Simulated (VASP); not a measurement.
# YTl4P (P-6m2) in VASP: a series of runs, part 2 of 2

VASP 6.6.1.

### Step 3. Single point, PBE

INCAR

```
SYSTEM = YTl4P
PREC     = Accurate       ! precision mode
ENCUT    = 500            ! plane-wave cutoff, eV
EDIFF    = 1E-6           ! SCF threshold, eV
ISMEAR   = 0              ! smearing method
SIGMA    = 0.2            ! smearing width, eV
LREAL    = .False.        ! projectors in reciprocal space
LASPH    = .True.         ! aspherical terms in the spheres
NELM     = 120            ! most SCF steps
ALGO     = Normal         ! electronic algorithm
ISIF     = 2              ! what is computed and relaxed
LWAVE    = .False.        ! write WAVECAR
LCHARG   = .False.        ! write CHGCAR
GGA      = PE             ! functional
NBANDS   = 43             ! bands
GGA_COMPAT= .False.
```

KPOINTS

```
regular mesh
0
Gamma
  3 3 3
  0 0 0
```

POSCAR

```
YTl4P
1.0
    6.2982069151      0.0000000000      0.0000000000
   -3.1491034575      5.4544071868      0.0000000000
    0.0000000000      0.0000000000      5.1126830450
Y Tl P
1 4 1
Direct
    0.6666666667      0.3333333333      0.0000000000
    0.0000000000      0.0000000000      0.0000000000
    0.1692292249      0.8307707751      0.5000000000
    0.1692292249      0.3384584499      0.5000000000
    0.6615415501      0.8307707751      0.5000000000
    0.3333333333      0.6666666667      0.0000000000
```

Potentials or basis: VASP PAW PBE potentials, release 64 (Y_sv, Tl_d, P).

On the command line:

```
$ cat potpaw_PBE.64/Y_sv/POTCAR potpaw_PBE.64/Tl_d/POTCAR potpaw_PBE.64/P/POTCAR > POTCAR
$ mpirun -np 1 vasp_std > vasp.out
```

OUTCAR:

```text
SYSTEM = YTl4P
   PREC = Accurate
   ENCUT = 500
   EDIFF = 1E-6
   ISMEAR = 0
   LREAL = .False.
   LASPH = .True.
   NELM = 120
   ISIF = 2
   GGA = PE

 ion  position               nearest neighbor table
   1  0.667  0.333  0.000-   2 3.64   6 3.64   6 3.64   2 3.64   2 3.64   6 3.64   4 4.06   4 4.06
                             5 4.06   5 4.06   3 4.06   3 4.06   3 4.06   3 4.06   4 4.06   4 4.06
   2  0.000  0.000  0.000-   3 3.15   3 3.15   5 3.15   5 3.15   4 3.15   4 3.15   1 3.64   1 3.64
                             1 3.64
   3  0.169  0.831  0.500-   5 3.10   4 3.10   6 3.12   6 3.12   2 3.15   2 3.15   5 3.20   4 3.20
                             1 4.06   1 4.06   1 4.06   1 4.06
   4  0.169  0.338  0.500-   3 3.10   5 3.10   6 3.12   6 3.12   2 3.15   2 3.15   3 3.20   5 3.20
                             1 4.06   1 4.06   1 4.06   1 4.06
   5  0.662  0.831  0.500-   3 3.10   4 3.10   6 3.12   6 3.12   2 3.15   2 3.15   3 3.20   4 3.20
                             1 4.06   1 4.06   1 4.06   1 4.06
   6  0.333  0.667  0.000-   3 3.12   3 3.12   5 3.12   5 3.12   4 3.12   4 3.12   1 3.64   1 3.64
                             1 3.64

  LATTYP: Found a hexagonal cell.
 ALAT       =     6.2982069151
 C/A-ratio  =     0.8117680340

  Lattice vectors:

 A1 = (   6.2982069151,   0.0000000000,   0.0000000000)
 A2 = (  -3.1491034575,   5.4544071868,   0.0000000000)
 A3 = (   0.0000000000,   0.0000000000,   5.1126830450)

Analysis of symmetry for initial positions (statically):
=====================================================================
 Subroutine PRICEL returns:
 Original cell was already a primitive cell.

 Routine SETGRP: Setting up the symmetry group for a
 hexagonal supercell.

 Subroutine GETGRP returns: Found 12 space group operations
 (whereof 12 operations were pure point group operations)
 out of a pool of 24 trial point group operations.

The static configuration has the point symmetry D_3h.

Analysis of symmetry for dynamics (positions and initial velocities):
=====================================================================
 Subroutine PRICEL returns:
[... 123 lines left out ...]
   GGA     = PE    functional components
   LHFCALC =     F    Hartree Fock is set to
   AEXX    =    0.0000 exact exchange contribution
   IVDW    =     0    specifies the selected vdW correction
   LEPSILON=     F    determine dielectric tensor
   LRPA    =     F    only Hartree local field effects (RPA)
 non-spin polarized calculation
 Gauss-broadening in eV      SIGMA  =   0.20
  energy-cutoff  :      500.00
  volume of cell :      175.64
 maximum number of plane-waves:      4472
 NGX is ok and might be reduce to    48
   NGX = 23   NGY = 23   NGZ = 19

 number of electron      68.0000002 magnetization

 Free energy of the ion-electron system (eV)
  ---------------------------------------------------
  ext. energy  EPLUGINS =         0.00000000
  ---------------------------------------------------
  free energy    TOTEN  =       -19.18649057 eV

  energy without entropy =      -19.13819077  energy(sigma->0) =      -19.16234067

 E-fermi :   5.5653     XC(G=0):  -9.7441

 val. band max:        5.4763845064   @ k =   0.0000   0.0000   0.0000
 cond. band min:       5.6333714267   @ k =   0.0000   0.0000   0.0000
 fundamental gap:      0.1569869203
 Fermi energy:         5.5652699042

 k-point     1 :       0.0000    0.0000    0.0000
  band No.  band energies     occupation
      1     -39.0571      2.00000
      2     -18.9955      2.00000
      3     -18.9050      2.00000
      4     -18.9050      2.00000
      5      -6.8609      2.00000
      6      -6.4280      2.00000
[... 265 lines left out ...]
     42       8.3780      0.00000
     43       8.6749      0.00000

------------------------ aborting loop because EDIFF is reached ----------------------------------------

  FORCE on cell =-STRESS in cart. coord.  units (eV):
  Direction    XX          YY          ZZ          XY          YZ          ZX
  --------------------------------------------------------------------------------------
  -------------------------------------------------------------------------------------
  Total       -0.1500359     -0.1500359      0.1710163     -0.0000000      0.0000000      0.0000000
  in kB       -1.3686501     -1.3686501      1.5600364     -0.0000000      0.0000000      0.0000000
  external PRESSURE =      -0.3924213 kB  Pullay stress =       0.0000000 kB

 VOLUME and BASIS-vectors are now :
 -----------------------------------------------------------------------------
  energy-cutoff  :      500.00
  volume of cell :      175.64
      direct lattice vectors                 reciprocal lattice vectors
     6.298206915  0.000000000  0.000000000     0.158775349  0.091668990  0.000000000
    -3.149103457  5.454407187  0.000000000     0.000000000  0.183337981  0.000000000
     0.000000000  0.000000000  5.112683045     0.000000000  0.000000000  0.195592019

 POSITION                                       TOTAL-FORCE (eV/Angst)
 -----------------------------------------------------------------------------------
      3.14910      1.81814      0.00000         0.000000      0.000000      0.000000
      0.00000      0.00000      0.00000         0.000000      0.000000      0.000000
     -1.55034      4.53136      2.55634         0.005793     -0.003345     -0.000000
     -0.00000      1.84609      2.55634         0.000000      0.006689      0.000000
      1.55034      4.53136      2.55634        -0.005793     -0.003345     -0.000000
     -0.00000      3.63627      0.00000         0.000000     -0.000000      0.000000
 -----------------------------------------------------------------------------------
    total drift:                                0.000001     -0.000001      0.000000

  FREE ENERGIE OF THE ION-ELECTRON SYSTEM (eV)
  ---------------------------------------------------
  free  energy   TOTEN  =       -19.1864905721 eV

  energy  without entropy=      -19.1381907731  energy(sigma->0) =      -19.16234067
```

OSZICAR:

```text
N       E                     dE             d eps       ncg     rms          rms(c)
DAV:   1     0.377178781326E+03    0.37718E+03   -0.34217E+04   516   0.143E+03
DAV:   2    -0.510810906947E+01   -0.38229E+03   -0.37515E+03   558   0.336E+02
DAV:   3    -0.207210527300E+02   -0.15613E+02   -0.15357E+02   709   0.514E+01
DAV:   4    -0.213791324489E+02   -0.65808E+00   -0.64945E+00   792   0.741E+00
DAV:   5    -0.213898100736E+02   -0.10678E-01   -0.10671E-01   621   0.806E-01    0.121E+01
DAV:   6    -0.193462292825E+02    0.20436E+01   -0.49010E+00   647   0.715E+00    0.110E+01
DAV:   7    -0.192024850695E+02    0.14374E+00   -0.84428E-01   640   0.311E+00    0.777E+00
DAV:   8    -0.191925632640E+02    0.99218E-02   -0.28799E-01   610   0.171E+00    0.144E+00
DAV:   9    -0.191870060808E+02    0.55572E-02   -0.55002E-02   602   0.794E-01    0.622E-01
DAV:  10    -0.191866544037E+02    0.35168E-03   -0.85492E-03   610   0.346E-01    0.200E-01
DAV:  11    -0.191866312876E+02    0.23116E-04   -0.26039E-03   597   0.127E-01    0.911E-02
DAV:  12    -0.191864906455E+02    0.14064E-03   -0.78190E-04   583   0.633E-02    0.333E-02
DAV:  13    -0.191864911299E+02   -0.48434E-06   -0.72930E-05   586   0.329E-02    0.279E-02
DAV:  14    -0.191864928881E+02   -0.17583E-05   -0.81288E-06   477   0.847E-03    0.150E-02
DAV:  15    -0.191864905867E+02    0.23014E-05   -0.88713E-06   476   0.824E-03    0.439E-03
DAV:  16    -0.191864905721E+02    0.14613E-07   -0.62546E-07   372   0.252E-03
   1 F= -.19186491E+02 E0= -.19162341E+02  d E =-.482998E-01
```

Run time: 1.9 min. Hardware: 1 thread of Intel Xeon 8259CL, shared host; peak memory 0.32 GiB.

Results:

```yaml
Free_energy: -19.1865 eV
Pressure: 0.0 GPa
Largest_force: 0.007 eV/Å
Band_gap_on_the_k_mesh: zero (bands 34 and 35 overlap by 1.10 eV)
```

Forces in eV/Å, atoms in the order of the input:
```
Y    0.000  0.000  0.000
Tl   0.000  0.000  0.000
Tl   0.006 -0.003  0.000
Tl   0.000  0.007  0.000
Tl  -0.006 -0.003  0.000
P    0.000  0.000  0.000
```

Caveat: the k points lie up to 0.41 Å⁻¹ apart, too coarse for converged energies and pressures of a metal; spin-orbit coupling is left out, which moves the levels of the heavy elements.

### Step 4. Single point, PBE

INCAR

```
SYSTEM = YTl4P
ALGO     = Normal         ! electronic algorithm
EDIFF    = 1E-6           ! SCF threshold, eV
ENCUT    = 500            ! plane-wave cutoff, eV
GGA      = PE             ! functional
GGA_COMPAT= .False.      
ISIF     = 2              ! what is computed and relaxed
ISMEAR   = 0              ! smearing method
LASPH    = .True.         ! aspherical terms in the spheres
LCHARG   = .True.         ! write CHGCAR
LELF     = .True.         ! ELF
LREAL    = .False.        ! projectors in reciprocal space
LVHAR    = .True.       
LWAVE    = .False.        ! write WAVECAR
NBANDS   = 43             ! bands
NELM     = 120            ! most SCF steps
PREC     = Accurate       ! precision mode
SIGMA    = 0.2            ! smearing width, eV
```

KPOINTS

```
k-points
0
Gamma
  3 3 3
  0 0 0
```

POSCAR

```
YTl4P
1.0
    6.2564400686      0.0000000000      0.0000000000
   -3.1282200343      5.4182360367      0.0000000000
    0.0000000000      0.0000000000      5.1841653800
Y Tl P
1 4 1
Direct
    0.0000000000      0.0000000000      0.0000000000
    0.3333333333      0.6666666667      0.0000000000
    0.5024557666      0.4975442334      0.5000000000
    0.5024557666      0.0049115332      0.5000000000
    0.9950884668      0.4975442334      0.5000000000
    0.6666666667      0.3333333333      0.0000000000
```

On the command line:

```
$ cat potpaw_PBE.64/Y_sv/POTCAR potpaw_PBE.64/Tl_d/POTCAR potpaw_PBE.64/P/POTCAR > POTCAR
$ mpirun -np 1 vasp_std > vasp.out
```

It took 1.9 min on 1 thread of Intel Xeon 8259CL, shared host; peak memory 0.32 GiB.

The run converged. Its results:

```yaml
Free_energy: -19.1890 eV
Pressure: 0.0 GPa
Largest_force: 0.003 eV/Å
Band_gap_on_the_k_mesh: zero (bands 34 and 35 overlap by 1.08 eV)
```

Forces on the atoms (eV/Å):
```
Y    0.000  0.000  0.000
Tl   0.000  0.000  0.000
Tl  -0.003  0.002  0.000
Tl   0.000 -0.003  0.000
Tl   0.003  0.002  0.000
P    0.000  0.000  0.000
```

Levels at points of the mesh, in eV from the Fermi level:
```csv
k point,band 30,band 31,band 32,band 33,band 34,band 35,band 36,band 37,band 38,band 39
"(0.00, 0.00, 0.00)",-3.29,-1.80,-1.80,-0.50,-0.18,-0.18,0.11,1.01,1.05,1.05
```

Caveat: the k points lie up to 0.40 Å⁻¹ apart, too coarse for converged energies and pressures of a metal; spin-orbit coupling is left out, which moves the levels of the heavy elements.

### Step 5. Summary

| cell | gap on the mesh (eV) | pressure (GPa) |
| --- | --- | --- |
| a = 6.319, b = 6.319, c = 5.078 Å, angles 90.0, 90.0, 120.0°, 6 atoms, atomic positions A | none | 0.0 |
| a = 6.298, b = 6.298, c = 5.113 Å, angles 90.0, 90.0, 120.0°, 6 atoms, atomic positions B | none | 0.0 |
| a = 6.256, b = 6.256, c = 5.184 Å, angles 90.0, 90.0, 120.0°, 6 atoms, atomic positions C | none | 0.0 |

Alike in all rows: task single point; level PBE; potentials or basis VASP PAW PBE potentials, release 64 (Y_sv, Tl_d, P); no spin polarisation; k mesh 3 × 3 × 3; cutoff (eV) 500; smearing gaussian 0.2 eV.

Caveats: all runs use coarse meshes; spin-orbit coupling is left out, which moves the levels of the heavy elements.

Total energies depend on the potentials used, so only differences within one code and one set of settings carry meaning.

The gap in the log of VASP goes by the Fermi energy; the results here count the filled bands.